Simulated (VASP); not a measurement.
SnTe: single point with PBE

SnTe:

```
Sn Te
1.0
     0.00000    3.15263    3.15263
     3.15263    0.00000    3.15263
     3.15263    3.15263    0.00000
Sn Te
1 1
Direct
  0.01435 0.98565 0.98565
  0.48665 0.51335 0.51335
```

This cell differs from its parent crystal: atoms displaced along a vibrational mode, the cell strained.

| Quantity | Value |
| --- | --- |
| Program | VASP 6.6.1 |
| Task | single point |
| Functional | PBE |
| Potentials or basis | VASP PAW PBE potentials, release 64 (Sn_d, Te) |
| Cutoff | 520 eV |
| k mesh | 10 × 10 × 10 |
| Occupations | gaussian, width 0.03 eV |
| Spin | no spin polarisation |

- Pressure: 2.6 GPa
- Largest force: 0.155 eV/Å
- Band gap on the k mesh: 0.47 eV

Forces in eV/Å, atoms in the order of the input:
```
Sn   0.155  0.000  0.000
Te  -0.155  0.000  0.000
```

Stress tensor (GPa, compression positive):
```
3.26 0.00 0.00
0.00 2.28 0.00
0.00 0.00 2.28
```

Levels at points of the mesh, in eV from the valence-band top:
```csv
k point,band 6,band 7,band 8,band 9,band 10,band 11,band 12,band 13,band 14,band 15
"(0.00, 0.00, 0.00)",-12.65,-4.49,-2.04,-1.94,-1.94,3.31,3.31,3.59,4.94,5.12
"(0.50, 0.00, 0.00)",-11.39,-8.14,-1.78,-1.65,0.00,0.46,0.57,0.74,7.85,8.98
"(0.50, 0.50, 0.00)",-11.09,-6.29,-5.39,-3.55,-3.53,2.19,5.18,5.24,6.54,9.16
"(0.00, 0.50, 0.50)",-11.05,-6.61,-5.08,-3.57,-3.57,2.36,5.11,5.11,6.64,9.18
```

Run time: 45 s on 1 thread of Intel(R) Xeon(R) 6975P-C (Granite Rapids), on a shared host, peak memory 0.27 GiB.

Caveat: the cell differs from its parent crystal (atoms displaced along a vibrational mode, the cell strained); semilocal functionals underestimate gaps, and a narrow one can read as zero; spin-orbit coupling is left out, which moves the levels of the heavy elements. A k mesh can miss the band edges.
